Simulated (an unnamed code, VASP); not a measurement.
**Two plane-wave programs on CuCl**

POSCAR

```
CuCl
1.0
    1.8942224161      1.0936298218      3.0929521867
   -1.8942224161      1.0936298218      3.0929521867
    0.0000000000     -2.1872596437      3.0929521867
Cu Cl
1 1
Direct
    0.9914879731      0.9914879731      0.9914879731
    0.2415120269      0.2415120269      0.2415120269
```

INCAR.step1

```
  ALGO = Normal
  EDIFF = 1E-5
  ENCUT = 580
  GGA = PE
  GGA_COMPAT = False
  ISIF = 2
  ISMEAR = 0
  KPAR = 4
  LASPH = True
  LCHARG = False
  LREAL = False
  LWAVE = True
  NBANDS = 16
  NELM = 120
  PREC = Accurate
  SIGMA = 0.01
```

The input INCAR.step2:

```
  AEXX = 0.1
  ALGO = Normal
  EDIFF = 1E-6
  ENCUT = 580
  GGA_COMPAT = False
  ISIF = 2
  ISMEAR = 0
  ISTART = 1
  KPAR = 4
  LASPH = True
  LCHARG = False
  LHFCALC = True
  LMIXTAU = True
  LREAL = False
  LWAVE = False
  METAGGA = R2SCAN
  NBANDS = 16
  NELM = 120
  PREC = Accurate
  PRECFOCK = Normal
  SIGMA = 0.01
```

File KPOINTS:

```
k-points
0
Gamma
  6 6 6
```

Input for the unnamed code:

```yaml
crystal:
  lattice:
    - [1.8942224161, 1.0936298218, 3.0929521867]
    - [-1.8942224161, 1.0936298218, 3.0929521867]
    - [0.0, -2.1872596437, 3.0929521867]
  atoms:
    - { symbol: Cu, position: [0.9914879731, 0.9914879731, 0.9914879731] }
    - { symbol: Cl, position: [0.2415120269, 0.2415120269, 0.2415120269] }
kpoints:
  mp_grid: { grid: [6, 6, 6] }
  band_path:
    path:
      - [0.0, 0.0, 0.0]
      - [0.499999999, 0.4999676608, -3.23381e-05]
      - [0.6249919149, 0.6249514923, 0.2499595773]
      - [0.7499757472, 0.3749272415, 0.3749514944]
      - [0.4999838315, 0.4999514933, 0.4999676619]
      - [0.7499838309, 0.4999353248, 0.2499514938]
    npoints: 1
hamiltonian:
  xc: r2scanh
scf:
  occupations: { method: fixed }
  n_extra_bands: 4
output:
  forces: true
  stress: true
  eigenvalues: true
```

Alike in both runs: task single point; functional r2SCANh; k mesh 6 × 6 × 6; no spin polarisation.

```csv
,VASP,unnamed code
version,VASP 6.6.1,unnamed code
potentials or method,"VASP PAW PBE potentials, release 64 (Cu, Cl)","plane waves, PAW"
plane-wave cutoff (eV),580,500
occupations,"gaussian, width 0.01 eV",fixed
valence electrons in the cell,18,26
```

The unnamed code gave:

| Property | Result |
| --- | --- |
| gap on the k mesh at the Fermi level (eV) | 1.92 |
| pressure (GPa) | 0.6 |

Problem. Which values does VASP return?

Solution. gap on the k mesh at the Fermi level (eV): 1.90; pressure (GPa): 0.4.

VASP's potentials were made for PBE, not for r2SCANh. VASP's potentials hold 18 valence electrons a cell and the unnamed code's 26, so a difference there can come from the potentials and not from the codes. The unnamed code's warnings: stress exchange threshold loose, stress scf threshold loose.

How long it took:

- unnamed code: 50 s of wall time on 2 threads of an Intel Xeon 6975P-C (Granite Rapids), started by `dft run input.yaml --threads 2 --pin off --max-ram 2211MiB --backend cpu --events-out ev --progress --plain --runs-dir out`.

Each time is that of a single run on a shared host, so it is rough. A run may also have computed things that aren't shown. The unnamed code was a development build.
